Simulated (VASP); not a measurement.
# NbWS4 in VASP: a series of runs

NbWS4 is run at these levels: PBE; tasks: single point.

All numbers are computed with VASP 6.6.1; they aren't measurements. Logs are shortened: lines on timing, memory, paths and dates and some standing lists are left out, and cuts for length are marked.

**1. The cell of the first run**

The structure is monoclinic, space group Pm (No. 6). Conventional cell: a = 5.693 Å, b = 3.279 Å, c = 7.450 Å, α = 90.00°, β = 105.05°, γ = 90.00°. Nb (site symmetry m) has 6 S at 2.46 to 2.49 Å and 4 W at 3.24 to 3.33 Å and 2 Nb at 3.28 Å within 3.4 Å. W (site symmetry m) has 6 S at 2.42 to 2.44 Å and 4 Nb at 3.24 to 3.33 Å and 2 W at 3.28 Å within 3.4 Å. Within 3.4 Å of S (site symmetry m) lie 1 W at 2.42 Å and 2 Nb at 2.46 Å and 7 S at 3.14 to 3.34 Å. S (site symmetry m) has 1 W at 2.42 Å and 2 Nb at 2.46 Å and 7 S at 3.14 to 3.34 Å within 3.4 Å. S (site symmetry m) has 2 W at 2.44 Å and 1 Nb at 2.49 Å and 7 S at 3.07 to 3.34 Å within 3.4 Å. S (site symmetry m) has 2 W at 2.44 Å and 1 Nb at 2.49 Å and 7 S at 3.07 to 3.34 Å within 3.4 Å.

**2. Single point, PBE (22.39 Å³/atom)**

INCAR

```
SYSTEM = NbWS4
  ALGO = Normal
  EDIFF = 1E-6
  ENCUT = 500
  GGA = PE
  GGA_COMPAT = .FALSE.
  ISIF = 2
  ISMEAR = 0
  LASPH = .TRUE.
  LCHARG = .FALSE.
  LREAL = .FALSE.
  LWAVE = .FALSE.
  NBANDS = 34
  NELM = 120
  PREC = Accurate
  SIGMA = 0.1
```

KPOINTS

```
k-points
0
G
  6 10 6
  0 0 0
```

POSCAR

```
NbWS4
1.0
    5.6923508411      0.0000000000      0.0443727374
    0.0000000000      3.2794704365      0.0000000000
   -1.9905451449      0.0000000000      7.1793199566
Nb W S
1 1 4
Direct
    0.9953945244      0.0000000000      0.9999881263
    0.5041630599      0.5000000000     -0.0000018974
    0.7540079397      0.5000000000      0.7819833884
    0.9021944570      0.5000000000      0.2180447855
    0.2665804742      0.0000000000      0.7865360564
    0.4116595449      0.0000000000      0.2134495408
```

Potentials or basis: VASP PAW PBE potentials, release 64 (Nb_sv, W_sv, S).

Run with:

```bash
$ cat potpaw_PBE.64/Nb_sv/POTCAR potpaw_PBE.64/W_sv/POTCAR potpaw_PBE.64/S/POTCAR > POTCAR
$ mpirun -np 1 vasp_std > vasp.out
```

OUTCAR:

```text
SYSTEM = NbWS4
   EDIFF = 1E-6
   ENCUT = 500
   GGA = PE
   ISIF = 2
   ISMEAR = 0
   LASPH = .TRUE.
   LREAL = .FALSE.
   NELM = 120
   PREC = Accurate

 ion  position               nearest neighbor table
   1  0.995  0.000  1.000-   3 2.46   3 2.46   4 2.46   4 2.46   5 2.49   6 2.49   2 3.24   2 3.24

   2  0.504  0.500  1.000-   3 2.42   4 2.42   6 2.44   6 2.44   5 2.44   5 2.44   1 3.24   1 3.24

   3  0.754  0.500  0.782-   2 2.42   1 2.46   1 2.46
   4  0.902  0.500  0.218-   2 2.42   1 2.46   1 2.46
   5  0.267  0.000  0.787-   2 2.44   2 2.44   1 2.49
   6  0.412  0.000  0.213-   2 2.44   2 2.44   1 2.49

  LATTYP: Found a simple monoclinic cell.
 ALAT       =     5.6925237846
 B/A-ratio  =     0.5761013147
 C/A-ratio  =     1.3087624559
 COS(beta)  =    -0.2596618218

  Lattice vectors:

 A1 = (   5.6923508411,   0.0000000000,   0.0443727374)
 A2 = (   0.0000000000,   3.2794704365,   0.0000000000)
 A3 = (  -1.9905451449,   0.0000000000,   7.1793199566)

Analysis of symmetry for initial positions (statically):
=====================================================================
 Subroutine PRICEL returns:
 Original cell was already a primitive cell.

 Routine SETGRP: Setting up the symmetry group for a
 simple monoclinic supercell.

 Subroutine GETGRP returns: Found  2 space group operations
 (whereof  2 operations were pure point group operations)
 out of a pool of  4 trial point group operations.

The static configuration has the point symmetry C_1h.

Analysis of symmetry for dynamics (positions and initial velocities):
=====================================================================
 Subroutine PRICEL returns:
 Original cell was already a primitive cell.

 Routine SETGRP: Setting up the symmetry group for a
 simple monoclinic supercell.

 Subroutine GETGRP returns: Found  2 space group operations
 (whereof  2 operations were pure point group operations)
 out of a pool of  4 trial point group operations.

The dynamic configuration has the point symmetry C_1h.

 Subroutine INISYM returns: Found  2 space group operations
 (whereof  2 operations are pure point group operations),
 and found     1 'primitive' translations

----------------------------------------------------------------------------------------

                                     Primitive cell

  volume of cell :     134.3125

  direct lattice vectors                    reciprocal lattice vectors
     5.692350841  0.000000000  0.044372737     0.175295479  0.000000000  0.048602593
     0.000000000  3.279470437  0.000000000     0.000000000  0.304927280  0.000000000
    -1.990545145  0.000000000  7.179319957    -0.001083437  0.000000000  0.138988564

  length of vectors
     5.692523785  3.279470437  7.450161409     0.181908541  0.304927280  0.138992787

  position of ions in fractional coordinates (direct lattice)
     0.995394524  0.000000000  0.999988126
     0.504163060  0.500000000  0.999998103
     0.754007940  0.500000000  0.781983388
     0.902194457  0.500000000  0.218044785
     0.266580474  0.000000000  0.786536056
     0.411659545  0.000000000  0.213449541

  ion indices of the primitive-cell ions
   primitive index   ion index
                 1           1
                 2           2
                 3           3
                 4           4
                 5           5
                 6           6

----------------------------------------------------------------------------------------

 KPOINTS: k-points

Automatic generation of k-mesh.
 Grid dimensions read from file:
 generate k-points for:    6   10    6

 Generating k-lattice:

  Cartesian coordinates                     Fractional coordinates (reciprocal lattice)
     0.029215913  0.000000000  0.008100432     0.166666667  0.000000000 -0.000000000
     0.000000000  0.030492728  0.000000000     0.000000000  0.100000000  0.000000000
    -0.000180573  0.000000000  0.023164761     0.000000000  0.000000000  0.166666667

  Length of vectors
     0.030318090  0.030492728  0.023165464

  Shift w.r.t. Gamma in fractional coordinates (k-lattice)
     0.000000000  0.000000000  0.000000000

 Subroutine IBZKPT returns following result:
 ===========================================

 Found    120 irreducible k-points:

 Following reciprocal coordinates:
            Coordinates               Weight
  0.000000  0.000000  0.000000      1.000000
  0.166667  0.000000  0.000000      2.000000
  0.333333  0.000000  0.000000      2.000000
  0.500000  0.000000  0.000000      1.000000
  0.000000  0.100000  0.000000      2.000000
  0.166667  0.100000  0.000000      4.000000
[... 16 lines left out ...]
  0.333333  0.500000  0.000000      2.000000
  0.500000  0.500000  0.000000      1.000000
 [... further k-points ...]
   k-points           NKPTS =    120   k-points in BZ     NKDIM =    120   number of bands    NBANDS=     34
   number of dos      NEDOS =    301   number of ions     NIONS =      6
   total plane-waves  NPLWV =  54432
   dimension x,y,z NGX =    42 NGY =   24 NGZ =   54
   dimension x,y,z NGXF=    84 NGYF=   48 NGZF=  108
   ions per type =               1   1   4
   NGX,Y,Z   is equivalent  to a cutoff of  12.27, 12.17, 12.05 a.u.
   NGXF,Y,Z  is equivalent  to a cutoff of  24.53, 24.33, 24.10 a.u.
 SYSTEM =  NbWS4
   PREC   = accura    normal or accurate (medium, high low for compatibility)
   ISTART =      0    job   : 0-new  1-cont  2-samecut
   ICHARG =      2    charge: 1-file 2-atom 10-const
   ISPIN  =      1    spin polarized calculation?
   LNONCOLLINEAR =      F non collinear calculations
   LSORBIT =      F    spin-orbit coupling
   LASPH  =      T    aspherical Exc in radial PAW
   ENCUT  =  500.0 eV  36.75 Ry    6.06 a.u.  10.38  5.98 13.58*2*pi/ulx,y,z
   NELM   =    120;   NELMIN=  2; NELMDL= -5     # of ELM steps
   EDIFF  = 0.1E-05   stopping-criterion for ELM
   LREAL  =      F    real-space projection
   EDIFFG = 0.1E-04   stopping-criterion for IOM
   NSW    =      0    number of steps for IOM
   IBRION =     -1    ionic relax: 0-MD 1-quasi-New 2-CG
   NFREE  =      0    steps in history (QN), initial steepest desc. (CG)
   ISIF   =      2    stress and relaxation
   ISYM   =      2    0-nonsym 1-usesym 2-fastsym
   POTIM  = 0.5000    time-step for ionic-motion
   TEBEG  =    0.0;   TEEND  =   0.0 temperature during run
   PSTRESS=    0.0 pullay stress
   NELECT =      51.0000    total number of electrons
   NUPDOWN=      -1.0000    fix difference up-down
   EMIN   =  10.00;   EMAX   =-10.00  energy-range for DOS
   EFERMI =   0.00;   METHOD = LEGACY
   ISMEAR =     0;   SIGMA  =   0.10  broadening in eV -4-tet -1-fermi 0-gaus
   EFERMI_NEDOS =   21; number of points for ismear=-14 and -15
   IALGO  =     38    algorithm
   IMIX   =      4    mixing-type and parameters
     AMIX     =   0.40;   BMIX     =  1.00
     AMIX_MAG =   1.60;   BMIX_MAG =  1.00
  volume/ion in A,a.u.               =      22.39       151.06
  Fermi-wavevector in a.u.,A,eV,Ry     =   1.185476  2.240225 19.120995  1.405353
  Thomas-Fermi vector in A             =   2.321669
   LORBIT       =      0    0 simple, 1 ext, 2 COOP (PROOUT), +10 PAW based schemes
   GGA     = PE    functional components
   LHFCALC =     F    Hartree Fock is set to
   AEXX    =    0.0000 exact exchange contribution
   IVDW    =     0    specifies the selected vdW correction
   LEPSILON=     F    determine dielectric tensor
   LRPA    =     F    only Hartree local field effects (RPA)
 non-spin polarized calculation
 Gauss-broadening in eV      SIGMA  =   0.10
  energy-cutoff  :      500.00
  volume of cell :      134.31
 maximum number of plane-waves:      3448
 NGX is ok and might be reduce to    42
   NGX = 21   NGY = 11   NGZ = 27

 number of electron      50.9999993 magnetization

 Free energy of the ion-electron system (eV)
  ---------------------------------------------------
  ext. energy  EPLUGINS =         0.00000000
  ---------------------------------------------------
  free energy    TOTEN  =       -45.28372930 eV

  energy without entropy =      -45.27230350  energy(sigma->0) =      -45.27801640

 E-fermi :   4.4124     XC(G=0):  -9.3986

 val. band max:        4.3335029131   @ k =   0.0000   0.2000   0.5000
 cond. band min:       4.4331449380   @ k =   0.1667   0.4000   0.1667
 fundamental gap:      0.0996420249
 Fermi energy:         4.4124406698

 k-point     1 :       0.0000    0.0000    0.0000
  band No.  band energies     occupation
      1     -69.7394      2.00000
      2     -50.4034      2.00000
      3     -33.9704      2.00000
      4     -33.9213      2.00000
      5     -33.8627      2.00000
      6     -26.5192      2.00000
[... 26 lines left out ...]
     33       8.4636      0.00000
     34       9.3136      0.00000

 k-point     2 :       0.1667    0.0000    0.0000
  band No.  band energies     occupation
      1     -69.7394      2.00000
      2     -50.4034      2.00000
      3     -33.9698      2.00000
      4     -33.9213      2.00000
      5     -33.8627      2.00000
      6     -26.5193      2.00000
[... 26 lines left out ...]
     33       8.4034      0.00000
     34       9.1452      0.00000

 k-point     3 :       0.3333    0.0000    0.0000
  band No.  band energies     occupation
      1     -69.7394      2.00000
      2     -50.4035      2.00000
      3     -33.9688      2.00000
      4     -33.9212      2.00000
      5     -33.8627      2.00000
      6     -26.5194      2.00000
[... 26 lines left out ...]
     33       8.1698      0.00000
     34       8.9196      0.00000

 k-point     4 :       0.5000    0.0000    0.0000
  band No.  band energies     occupation
      1     -69.7394      2.00000
      2     -50.4035      2.00000
      3     -33.9683      2.00000
      4     -33.9212      2.00000
      5     -33.8627      2.00000
      6     -26.5195      2.00000
[... 26 lines left out ...]
     33       8.3729      0.00000
     34       8.6402      0.00000

 k-point     5 :       0.0000    0.1000    0.0000
  band No.  band energies     occupation
      1     -69.7389      2.00000
      2     -50.4013      2.00000
      3     -33.9686      2.00000
      4     -33.9192      2.00000
      5     -33.8787      2.00000
      6     -26.5147      2.00000
[... 621 lines left out ...]
 k-point    22 :       0.1667    0.5000    0.0000
  band No.  band energies     occupation
      1     -69.7341      2.00000
      2     -50.3814      2.00000
      3     -34.0291      2.00000
      4     -33.9512      2.00000
      5     -33.8996      2.00000
      6     -26.6797      2.00000
[... 26 lines left out ...]
     33       9.1645      0.00000
     34       9.3707      0.00000

 k-point    23 :       0.3333    0.5000    0.0000
  band No.  band energies     occupation
      1     -69.7341      2.00000
      2     -50.3814      2.00000
      3     -34.0295      2.00000
      4     -33.9515      2.00000
      5     -33.8995      2.00000
      6     -26.6782      2.00000
[... 26 lines left out ...]
     33       8.9868      0.00000
     34       9.0412      0.00000

 k-point    24 :       0.5000    0.5000    0.0000
  band No.  band energies     occupation
      1     -69.7341      2.00000
      2     -50.3814      2.00000
      3     -34.0297      2.00000
      4     -33.9517      2.00000
      5     -33.8995      2.00000
      6     -26.6774      2.00000
[... 26 lines left out ...]
     33       9.0744      0.00000
     34       9.1790      0.00000

 [... further k-points ...]

------------------------ aborting loop because EDIFF is reached ----------------------------------------

  FORCE on cell =-STRESS in cart. coord.  units (eV):
  Direction    XX          YY          ZZ          XY          YZ          ZX
  --------------------------------------------------------------------------------------
  -------------------------------------------------------------------------------------
  Total       -0.2944299     -0.3160271     -0.2403739      0.0000000      0.0000000     -0.0002297
  in kB       -3.5121755     -3.7698027     -2.8673560      0.0000000      0.0000000     -0.0027398
  external PRESSURE =      -3.3831114 kB  Pullay stress =       0.0000000 kB

 VOLUME and BASIS-vectors are now :
 -----------------------------------------------------------------------------
  energy-cutoff  :      500.00
  volume of cell :      134.31
      direct lattice vectors                 reciprocal lattice vectors
     5.692350841  0.000000000  0.044372737     0.175295479  0.000000000  0.048602593
     0.000000000  3.279470437  0.000000000     0.000000000  0.304927280  0.000000000
    -1.990545145  0.000000000  7.179319957    -0.001083437  0.000000000  0.138988564

 POSITION                                       TOTAL-FORCE (eV/Angst)
 -----------------------------------------------------------------------------------
      3.67561      0.00000      7.22340        -0.001722      0.000000      0.000184
      0.87933      1.63974      7.20168         0.003832      0.000000      0.000034
      2.73550      1.63974      5.64757         0.013107      0.000000      0.021824
      4.70158      1.63974      1.60545         0.013497      0.000000     -0.021814
     -0.04817      0.00000      5.65862        -0.014417      0.000000      0.009014
      1.91843      0.00000      1.55069        -0.014298      0.000000     -0.009242
 -----------------------------------------------------------------------------------
    total drift:                               -0.000298     -0.000000     -0.000076

  FREE ENERGIE OF THE ION-ELECTRON SYSTEM (eV)
  ---------------------------------------------------
  free  energy   TOTEN  =       -45.2837292974 eV

  energy  without entropy=      -45.2723034985  energy(sigma->0) =      -45.27801640
```

It took 9.3 min on 1 thread of Oxide Virtual Turin-like, shared host; peak memory 0.53 GiB.

Results:

```
Free energy            : -45.2837 eV
Pressure               : -0.3 GPa
Largest force          : 0.026 eV/Å
Band gap on the k mesh : zero (an odd number of electrons rules out a gap without spin polarisation)
```

Forces on the atoms (eV/Å):
```
Nb  -0.002  0.000  0.000
W    0.004  0.000  0.000
S    0.013  0.000  0.022
S    0.013  0.000 -0.022
S   -0.014  0.000  0.009
S   -0.014  0.000 -0.009
```

Caveat: spin-orbit coupling is left out, which moves the levels of the heavy elements; this functional lacks dispersion, which binds layers or chains, so the pressure and a relaxed spacing across them are unreliable; an odd number of electrons without spin polarisation forces a metal; a magnetic or distorted state may lie lower.

**3. Single point, PBE**

INCAR

```
PREC = Accurate
ENCUT = 500
EDIFF = 1E-6
ISMEAR = 0
SIGMA = 0.2
LREAL = False
LASPH = True
NELM = 120
ALGO = Normal
ISIF = 2
LWAVE = False
LCHARG = True
GGA = PE
LELF = True
LVHAR = True
NBANDS = 63
GGA_COMPAT = False
```

KPOINTS

```
Automatic mesh
0
Gamma
  6 4 2
```

POSCAR

```
NbWS4
1.0
   -0.0000543962      3.2721400377     -0.0134802861
   -2.0002066355     -0.0280898115      6.7654937870
   11.3987104384     -0.0005942374      0.0712715595
Nb W S
2 2 8
Direct
   -0.0000585498      1.0003007480      0.4980887765
    0.0001409563      0.9994906122      0.9979547746
    0.5000194858     -0.0000859108      0.2520267951
    0.4999937236      0.0002074430      0.7520364130
    0.4958857752      0.7690527178      0.3744105846
    0.4960741729      0.7686242247      0.8739944264
    0.5038160971      0.2314455743      0.4535611557
    0.5040771062      0.2309397171      0.9537585151
   -0.0038951396      0.7731159067      0.1306936860
   -0.0039888933      0.7736350263      0.6305684243
    0.0039860387      0.2263457004      0.2083214878
    1.0039492271      0.2269282400      0.7085849609
```

Potentials or basis: VASP PAW PBE potentials, release 64 (Nb_sv, W_sv, S).

Run with:

```bash
$ cat potpaw_PBE.64/Nb_sv/POTCAR potpaw_PBE.64/W_sv/POTCAR potpaw_PBE.64/S/POTCAR > POTCAR
$ mpirun -np 1 vasp_std > vasp.out
```

It took 12 min on 1 thread of Oxide Virtual Turin-like, shared host; peak memory 0.49 GiB.

The run converged. Its results:

| Item | Value |
| --- | --- |
| Free energy | -90.6214 eV |
| Pressure | -0.2 GPa |
| Largest force | 0.022 eV/Å |
| Band gap on the k mesh | zero (bands 51 and 52 overlap by 0.81 eV) |

Forces in eV/Å, atoms in the order of the input:
```
Nb   0.015 -0.002  0.001
Nb   0.014 -0.003  0.007
W   -0.019 -0.001 -0.005
W   -0.018  0.000 -0.007
S    0.009  0.003  0.009
S    0.016  0.002  0.008
S    0.014  0.003 -0.009
S    0.010  0.000 -0.006
S   -0.012  0.002  0.016
S   -0.006  0.003  0.015
S   -0.010 -0.003 -0.011
S   -0.013 -0.003 -0.017
```

Levels at points of the mesh, in eV from the Fermi level:
```csv
k point,band 49,band 50,band 51,band 52,band 53,band 54
"(0.00, 0.00, 0.00)",-0.52,-0.45,-0.11,0.32,2.37,2.57
"(0.50, 0.00, 0.00)",-0.46,-0.44,-0.30,-0.19,2.28,2.63
"(0.00, 0.50, 0.00)",-0.51,-0.50,-0.15,0.93,2.59,2.63
"(0.50, 0.50, 0.00)",-0.40,-0.38,-0.29,-0.23,2.42,2.62
"(0.00, 0.00, 0.50)",-0.66,-0.66,0.27,0.27,2.59,2.59
"(0.50, 0.00, 0.50)",-0.34,-0.34,-0.27,-0.27,2.47,2.47
"(0.00, 0.50, 0.50)",-0.68,-0.68,0.54,0.54,2.68,2.68
"(0.50, 0.50, 0.50)",-0.29,-0.29,-0.24,-0.24,2.51,2.51
```

Caveat: spin-orbit coupling is left out, which moves the levels of the heavy elements.

The gap in the log of VASP goes by the Fermi energy; the results here count the filled bands.